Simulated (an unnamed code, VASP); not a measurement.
**In2GeS2 in VASP and in the unnamed code**

```
CELL_PARAMETERS angstrom
-2.62940 2.62940 4.32757
2.62940 -2.62940 4.32757
2.62940 2.62940 -4.32757
ATOMIC_POSITIONS crystal
In 0.83733 0.83733 0.00000
In 0.16267 0.16267 0.00000
Ge 0.50000 0.50000 0.00000
S 0.75000 0.25000 0.50000
S 0.25000 0.75000 0.50000
```

Alike in both runs: functional PBE; k mesh 6 × 6 × 6; occupations gaussian, width 0.1 eV; no spin polarisation.

The unnamed code relaxed the structure, and its values are those at the end. VASP's run is a single point on that final structure, the one shown.

```csv
,VASP,unnamed code
version,VASP 6.6.1,unnamed code
potentials or method,"VASP PAW PBE potentials, release 64 (In_d, Ge_d, S)","scalar-relativistic, plane waves, PAW"
plane-wave cutoff (eV),520,420
valence electrons in the cell,52,52
```

```csv
,VASP,unnamed code,unnamed code less VASP
gap on the k mesh at the Fermi level (eV),none,none,-
pressure (GPa),0.1,0.1,+0.04
rms of the force components (eV/Å),0.012,0.011,-0.0004
```

A gap of «none» marks a metal or a gap that the smearing closes. The functional is the same, so the differences come from potentials, cutoffs and numerics.

Cost of the runs:

|  | VASP | unnamed code |
| --- | --- | --- |
| wall time | not given | 15 s |
| run on | 1 core | 1 thread |
| processor | Intel Xeon Platinum 8259CL (Skylake/Cascade Lake) | Intel Xeon 6975P-C (Granite Rapids) |
| launch command | `mpirun -np 1 vasp_std > vasp.out` | `dft run input.yaml --threads 1 --pin off --max-ram 2560MiB --backend cpu --events-out ev --progress --plain --runs-dir out` |

Each time is that of a single run on a host shared with other jobs, which can slow it. The unnamed code's time covers its whole relaxation, of 4 steps. The unnamed code was a development build.
